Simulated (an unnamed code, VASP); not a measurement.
One calculation of TaB3Mo2, two programs

```
Ta B Mo
1.0
     3.19065    0.00004   -0.00002
    -0.00013    5.50611   -0.00160
    -0.00049   -0.00224    7.80452
Ta B Mo
2 6 4
Direct
  0.99999 0.00000 0.00001
  0.49999 0.50000 0.00000
  0.50001 0.16635 0.17331
  0.99999 0.66632 0.17331
  0.00001 0.33370 0.82670
  0.49998 0.83365 0.82670
  0.50000 0.50000 0.50000
  0.00002 0.99999 0.50000
  0.49989 0.16687 0.66419
  0.00006 0.66691 0.66420
  0.99994 0.33310 0.33580
  0.50011 0.83311 0.33580
```

Change from the starting cell: cell x2, atoms moved at random (sigma 0.05 Å) and cell strained at random (1.5 %), then relaxed without symmetry.

Alike in both runs: functional PBE; k mesh 6 × 4 × 4; occupations gaussian, width 0.2 eV; no spin polarisation.

The unnamed code relaxed the structure, and its values are those at the end. VASP's run is a single point on that final structure, the one shown.

|  | VASP | unnamed code |
| --- | --- | --- |
| version | VASP 6.6.1 | unnamed code |
| potentials or method | VASP PAW PBE potentials, release 64 (Ta_pv, B, Mo_sv) | scalar-relativistic, plane waves, PAW |
| plane-wave cutoff (eV) | 520 | 420 |
| valence electrons in the cell | 96 | 100 |

|  | VASP | unnamed code | unnamed code less VASP |
| --- | --- | --- | --- |
| gap on the k mesh at the Fermi level (eV) | none | none | - |
| pressure (GPa) | 0.2 | -0.2 | -0.38 |
| rms of the force components (eV/Å) | 0.002 | 0.004 | +0.0018 |

A gap of «none» marks a metal or a gap that the smearing closes. VASP's potentials hold 96 valence electrons a cell and the unnamed code's 100, so a difference there can come from the potentials and not from the codes.

Neither program's run includes spin-orbit coupling.

Time and hardware:

|  | unnamed code | VASP |
| --- | --- | --- |
| wall time | 262 s | not given |
| run on | 1 thread | 1 core |
| processor | Arm Neoverse V1 | Intel Xeon 6975P-C (Granite Rapids) |
| launch command | `dft run input.yaml --threads 1 --pin off --max-ram 2560MiB --backend cpu --events-out ev --progress --plain --runs-dir out` | `mpirun -np 1 vasp_std > vasp.out` |

Each run was timed once on a shared host, so it is rough. The unnamed code's time covers its whole relaxation, of 5 steps. The unnamed code was a development build.
